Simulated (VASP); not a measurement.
# AlN (I-4m2) in VASP: a series of runs

Runs on AlN. Level: LDA. Tasks: relaxation of the atoms, single point.

Everything below comes from runs of VASP 6.6.1. Logs are shortened: lines on timing, memory, paths and dates and some standing lists are left out, and cuts for length are marked.

## 1. The cell of the first run

Symmetry: I-4m2, No. 119, tetragonal system. Conventional cell: a = 3.040 Å, b = 3.040 Å, c = 4.389 Å, α = 90.00°, β = 90.00°, γ = 90.00°. Al (site symmetry -4m2) has 4 N at 1.87 Å within 2.5 Å. Within 2.5 Å of N (site symmetry -4m2) lie 4 Al at 1.87 Å.

## 2. Relaxation of the atoms, LDA (strained cell)

The input, INCAR:

```
PREC = Accurate ; ENCUT = 520
EDIFF = 1E-7 ; ISMEAR = 0
SIGMA = 0.02 ; LREAL = False
LASPH = True ; NELM = 120
ALGO = Normal ; ISIF = 2
LWAVE = False ; LCHARG = False
GGA = CA ; IBRION = 2
NSW = 60 ; EDIFFG = -0.002
GGA_COMPAT = False ; NELMIN = 4
```

The input, KPOINTS:

```
Automatic mesh
0
Gamma
  8 8 8
```

The input, POSCAR:

```
AlN
1.0
    0.0000000000      2.1493314718      2.1944613610
    2.1493314718      0.0000000000      2.1944613610
    2.1493314718      2.1493314718      0.0000000000
Al N
1 1
Direct
    0.0000000000      0.0000000000      0.0000000000
    0.2500000000      0.2500000000      0.2500000000
```

Potentials or basis: VASP PAW LDA potentials, release 64 (Al, N).

On the command line:

```
$ cat potpaw_LDA.64/Al/POTCAR potpaw_LDA.64/N/POTCAR > POTCAR
$ mpirun -np 1 vasp_std > vasp.out
```

OUTCAR:

```text
PREC = Accurate
   ENCUT = 520
   EDIFF = 1E-7
   ISMEAR = 0
   LREAL = False
   LASPH = True
   NELM = 120
   ISIF = 2
   GGA = CA
   IBRION = 2
   NSW = 60
   EDIFFG = -0.002
   NELMIN = 4

 ion  position               nearest neighbor table
   1  0.000  0.000  0.000-   2 1.87   2 1.87   2 1.87   2 1.87
   2  0.250  0.250  0.250-   1 1.87   1 1.87   1 1.87   1 1.87

  LATTYP: Found a body centered tetragonal cell.
 ALAT       =     3.0396137175
 C/A-ratio  =     1.4439080521

  Lattice vectors:

 A1 = (  -2.1493314718,   0.0000000000,   2.1944613610)
 A2 = (   2.1493314718,   0.0000000000,   2.1944613610)
 A3 = (   0.0000000000,   2.1493314718,  -2.1944613610)

Analysis of symmetry for initial positions (statically):
=====================================================================
 Subroutine PRICEL returns:
 Original cell was already a primitive cell.

 Routine SETGRP: Setting up the symmetry group for a
 body centered tetragonal supercell.

 Subroutine GETGRP returns: Found  8 space group operations
 (whereof  8 operations were pure point group operations)
 out of a pool of 16 trial point group operations.

The static configuration has the point symmetry D_2d.

Analysis of symmetry for dynamics (positions and initial velocities):
=====================================================================
 Subroutine PRICEL returns:
 Original cell was already a primitive cell.

 Routine SETGRP: Setting up the symmetry group for a
 body centered tetragonal supercell.

 Subroutine GETGRP returns: Found  8 space group operations
 (whereof  8 operations were pure point group operations)
 out of a pool of 16 trial point group operations.

The dynamic configuration has the point symmetry D_2d.

 Subroutine INISYM returns: Found  8 space group operations
 (whereof  8 operations are pure point group operations),
 and found     1 'primitive' translations

----------------------------------------------------------------------------------------

                                     Primitive cell

  volume of cell :      20.2752

  direct lattice vectors                    reciprocal lattice vectors
     0.000000000  2.149331472  2.194461361    -0.232630474  0.232630474  0.227846345
     2.149331472  0.000000000  2.194461361     0.232630474 -0.232630474  0.227846345
     2.149331472  2.149331472  0.000000000     0.232630474  0.232630474 -0.227846345

  length of vectors
     3.071691137  3.071691137  3.039613717     0.400184747  0.400184747  0.400184747

  position of ions in fractional coordinates (direct lattice)
     0.000000000  0.000000000  0.000000000
     0.250000000  0.250000000  0.250000000

  ion indices of the primitive-cell ions
   primitive index   ion index
                 1           1
                 2           2

----------------------------------------------------------------------------------------

 KPOINTS: Automatic mesh

Automatic generation of k-mesh.
 Grid dimensions read from file:
 generate k-points for:    8    8    8

 Generating k-lattice:

  Cartesian coordinates                     Fractional coordinates (reciprocal lattice)
    -0.029078809  0.029078809  0.028480793     0.125000000  0.000000000  0.000000000
     0.029078809 -0.029078809  0.028480793     0.000000000  0.125000000  0.000000000
     0.029078809  0.029078809 -0.028480793     0.000000000  0.000000000  0.125000000

  Length of vectors
     0.050023093  0.050023093  0.050023093

  Shift w.r.t. Gamma in fractional coordinates (k-lattice)
     0.000000000  0.000000000  0.000000000

 Subroutine IBZKPT returns following result:
 ===========================================

 Found     59 irreducible k-points:

 Following reciprocal coordinates:
            Coordinates               Weight
  0.000000  0.000000  0.000000      1.000000
  0.125000  0.000000  0.000000      8.000000
  0.250000  0.000000  0.000000      8.000000
  0.375000  0.000000  0.000000      8.000000
  0.500000  0.000000  0.000000      4.000000
  0.125000  0.125000  0.000000      2.000000
[... 16 lines left out ...]
  0.250000  0.000000  0.125000     16.000000
  0.375000  0.000000  0.125000     16.000000
 [... further k-points ...]
   k-points           NKPTS =     59   k-points in BZ     NKDIM =     59   number of bands    NBANDS=      8
   number of dos      NEDOS =    301   number of ions     NIONS =      2
   total plane-waves  NPLWV =  13824
   dimension x,y,z NGX =    24 NGY =   24 NGZ =   24
   dimension x,y,z NGXF=    48 NGYF=   48 NGZF=   48
   ions per type =               1   1
   NGX,Y,Z   is equivalent  to a cutoff of  12.99, 12.99, 13.13 a.u.
   NGXF,Y,Z  is equivalent  to a cutoff of  25.98, 25.98, 26.25 a.u.
 SYSTEM =  unknown system
   PREC   = accura    normal or accurate (medium, high low for compatibility)
   ISTART =      0    job   : 0-new  1-cont  2-samecut
   ICHARG =      2    charge: 1-file 2-atom 10-const
   ISPIN  =      1    spin polarized calculation?
   LNONCOLLINEAR =      F non collinear calculations
   LSORBIT =      F    spin-orbit coupling
   LASPH  =      T    aspherical Exc in radial PAW
   ENCUT  =  520.0 eV  38.22 Ry    6.18 a.u.   5.71  5.71  5.65*2*pi/ulx,y,z
   NELM   =    120;   NELMIN=  4; NELMDL= -5     # of ELM steps
   EDIFF  = 0.1E-06   stopping-criterion for ELM
   LREAL  =      F    real-space projection
   EDIFFG = -.2E-02   stopping-criterion for IOM
   NSW    =     60    number of steps for IOM
   IBRION =      2    ionic relax: 0-MD 1-quasi-New 2-CG
   NFREE  =      1    steps in history (QN), initial steepest desc. (CG)
   ISIF   =      2    stress and relaxation
   ISYM   =      2    0-nonsym 1-usesym 2-fastsym
   POTIM  = 0.5000    time-step for ionic-motion
   TEBEG  =    0.0;   TEEND  =   0.0 temperature during run
   PSTRESS=    0.0 pullay stress
   NELECT =       8.0000    total number of electrons
   NUPDOWN=      -1.0000    fix difference up-down
   EMIN   =  10.00;   EMAX   =-10.00  energy-range for DOS
   EFERMI =   0.00;   METHOD = LEGACY
   ISMEAR =     0;   SIGMA  =   0.02  broadening in eV -4-tet -1-fermi 0-gaus
   EFERMI_NEDOS =   21; number of points for ismear=-14 and -15
   IALGO  =     38    algorithm
   IMIX   =      4    mixing-type and parameters
     AMIX     =   0.40;   BMIX     =  1.00
     AMIX_MAG =   1.60;   BMIX_MAG =  1.00
  volume/ion in A,a.u.               =      10.14        68.41
  Fermi-wavevector in a.u.,A,eV,Ry     =   1.200743  2.269074 19.616646  1.441783
  Thomas-Fermi vector in A             =   2.336570
   LORBIT       =      0    0 simple, 1 ext, 2 COOP (PROOUT), +10 PAW based schemes
   GGA     = CA    functional components
   LHFCALC =     F    Hartree Fock is set to
   AEXX    =    0.0000 exact exchange contribution
   IVDW    =     0    specifies the selected vdW correction
   LEPSILON=     F    determine dielectric tensor
   LRPA    =     F    only Hartree local field effects (RPA)
 conjugate gradient relaxation of ions
 non-spin polarized calculation
 Gauss-broadening in eV      SIGMA  =   0.02
  energy-cutoff  :      520.00
  volume of cell :       20.28
 maximum number of plane-waves:       560
   NGX = 11   NGY = 11   NGZ = 11

 number of electron       8.0000000 magnetization

 Free energy of the ion-electron system (eV)
  ---------------------------------------------------
  ext. energy  EPLUGINS =         0.00000000
  ---------------------------------------------------
  free energy    TOTEN  =       -16.37067576 eV

  energy without entropy =      -16.37067576  energy(sigma->0) =      -16.37067576

 E-fermi :   6.1211     XC(G=0): -11.3856

 val. band max:        6.0011719900   @ k =   0.0000   0.0000   0.0000
 cond. band min:       9.1726252155   @ k =   0.5000   0.0000   0.5000
 fundamental gap:      3.1714532255
 Fermi energy:         6.1211197756

 k-point     1 :       0.0000    0.0000    0.0000
  band No.  band energies     occupation
      1      -9.0141      2.00000
      2       5.9099      2.00000
      3       6.0012      2.00000
      4       6.0012      2.00000
      5      10.4475      0.00000
      6      18.5665      0.00000
      7      18.5665      0.00000
      8      18.5865      0.00000

 k-point     2 :       0.1250    0.0000    0.0000
  band No.  band energies     occupation
      1      -8.7745      2.00000
      2       4.7921      2.00000
      3       5.8509      2.00000
      4       5.9307      2.00000
      5      11.3567      0.00000
      6      17.9932      0.00000
      7      18.7268      0.00000
      8      18.7737      0.00000

 k-point     3 :       0.2500    0.0000    0.0000
  band No.  band energies     occupation
      1      -8.1127      2.00000
      2       2.6658      2.00000
      3       5.6474      2.00000
      4       5.7723      2.00000
      5      12.6275      0.00000
      6      16.9771      0.00000
      7      18.1858      0.00000
      8      18.4740      0.00000

 k-point     4 :       0.3750    0.0000    0.0000
  band No.  band energies     occupation
      1      -7.2623      2.00000
      2       0.7680      2.00000
      3       5.4627      2.00000
      4       5.6284      2.00000
      5      13.2945      0.00000
      6      16.2095      0.00000
      7      17.2940      0.00000
      8      17.6427      0.00000

 k-point     5 :       0.5000    0.0000    0.0000
  band No.  band energies     occupation
      1      -6.8098      2.00000
      2      -0.0556      2.00000
      3       5.3908      2.00000
      4       5.5726      2.00000
      5      13.4659      0.00000
      6      15.9214      0.00000
      7      16.9354      0.00000
      8      17.2983      0.00000

 k-point     6 :       0.1250    0.1250    0.0000
  band No.  band energies     occupation
      1      -8.7037      2.00000
      2       4.8111      2.00000
      3       5.6962      2.00000
      4       5.6962      2.00000
      5      11.5728      0.00000
      6      17.7134      0.00000
      7      19.0388      0.00000
      8      19.0388      0.00000

 k-point     7 :       0.2500    0.1250    0.0000
  band No.  band energies     occupation
      1      -8.1898      2.00000
      2       3.2941      2.00000
      3       5.4343      2.00000
      4       5.4547      2.00000
      5      12.5067      0.00000
      6      16.9108      0.00000
      7      17.5888      0.00000
      8      19.2413      0.00000
[... 133 lines left out ...]
 k-point    20 :      -0.3750    0.3750    0.0000
  band No.  band energies     occupation
      1      -6.1743      2.00000
      2       1.4880      2.00000
      3       2.2334      2.00000
      4       4.6790      2.00000
      5      11.1999      0.00000
      6      16.2813      0.00000
      7      18.9622      0.00000
      8      20.3244      0.00000

 k-point    21 :       0.5000    0.5000    0.0000
  band No.  band energies     occupation
      1      -6.1884      2.00000
      2       0.7954      2.00000
      3       4.2661      2.00000
      4       4.2661      2.00000
      5       9.2765      0.00000
      6      14.7562      0.00000
      7      19.8409      0.00000
      8      21.9083      0.00000

 k-point    22 :       0.1250    0.0000    0.1250
  band No.  band energies     occupation
      1      -8.6907      2.00000
      2       4.8750      2.00000
      3       5.5905      2.00000
      4       5.6625      2.00000
      5      11.6138      0.00000
      6      17.6513      0.00000
      7      18.8809      0.00000
      8      19.1134      0.00000

 k-point    23 :       0.2500    0.0000    0.1250
  band No.  band energies     occupation
      1      -8.1658      2.00000
      2       3.2930      2.00000
      3       5.3256      2.00000
      4       5.4758      2.00000
      5      12.5339      0.00000
      6      16.9613      0.00000
      7      17.8346      0.00000
      8      19.0655      0.00000

 k-point    24 :       0.3750    0.0000    0.1250
  band No.  band energies     occupation
      1      -7.3632      2.00000
      2       1.4439      2.00000
      3       5.1107      2.00000
      4       5.2193      2.00000
      5      13.1741      0.00000
      6      15.8595      0.00000
      7      17.6594      0.00000
      8      18.3836      0.00000

 [... further k-points ...]

------------------------ aborting loop because EDIFF is reached ----------------------------------------

  FORCE on cell =-STRESS in cart. coord.  units (eV):
  Direction    XX          YY          ZZ          XY          YZ          ZX
  --------------------------------------------------------------------------------------
  -------------------------------------------------------------------------------------
  Total        0.4615822      0.4615822      0.0885734      0.0000000      0.0000000      0.0000000
  in kB       36.4749640     36.4749640      6.9992143      0.0000000      0.0000000      0.0000000
  external PRESSURE =      26.6497141 kB  Pullay stress =       0.0000000 kB

 VOLUME and BASIS-vectors are now :
 -----------------------------------------------------------------------------
  energy-cutoff  :      520.00
  volume of cell :       20.28
      direct lattice vectors                 reciprocal lattice vectors
     0.000000000  2.149331472  2.194461361    -0.232630474  0.232630474  0.227846345
     2.149331472  0.000000000  2.194461361     0.232630474 -0.232630474  0.227846345
     2.149331472  2.149331472  0.000000000     0.232630474  0.232630474 -0.227846345

 POSITION                                       TOTAL-FORCE (eV/Angst)
 -----------------------------------------------------------------------------------
      0.00000      0.00000      0.00000         0.000000      0.000000     -0.000000
      1.07467      1.07467      1.09723        -0.000000     -0.000000      0.000000
 -----------------------------------------------------------------------------------
    total drift:                               -0.000000     -0.000000     -0.000000

  FREE ENERGIE OF THE ION-ELECTRON SYSTEM (eV)
  ---------------------------------------------------
  free  energy   TOTEN  =       -16.3706757582 eV

  energy  without entropy=      -16.3706757582  energy(sigma->0) =      -16.37067576

 reached required accuracy - stopping structural energy minimisation
```

Run time: 13 s. Hardware: 1 thread of Intel Xeon (Emerald Rapids), shared host; peak memory 0.12 GiB.

Results:

* Free energy: -16.3707 eV
* Pressure after relaxing: 2.7 GPa
* Band gap on the k mesh: 3.17 eV (least direct gap 4.45 eV)

Final structure:
```
CELL_PARAMETERS angstrom
0.00000 2.14933 2.19446
2.14933 0.00000 2.19446
2.14933 2.14933 0.00000
ATOMIC_POSITIONS crystal
Al 0.00000 0.00000 0.00000
N 0.25000 0.25000 0.25000
```

Levels at points of the mesh, in eV from the valence-band top:
```
           k point  band 1  band 2  band 3  band 4  band 5  band 6  band 7  band 8
(0.00, 0.00, 0.00)  -15.02   -0.09    0.00    0.00    4.45   12.57   12.57   12.59
(0.50, 0.00, 0.00)  -12.81   -6.06   -0.61   -0.43    7.46    9.92   10.93   11.30
(0.50, 0.50, 0.00)  -12.19   -5.21   -1.74   -1.74    3.28    8.75   13.84   15.91
(0.50, 0.00, 0.50)  -12.09   -5.00   -1.91   -1.91    3.17    8.43   14.21   15.42
```

Caveat: the cell differs from its parent crystal (strained cell). A k mesh can miss the band edges.

(Continued in part 2 of 2.)
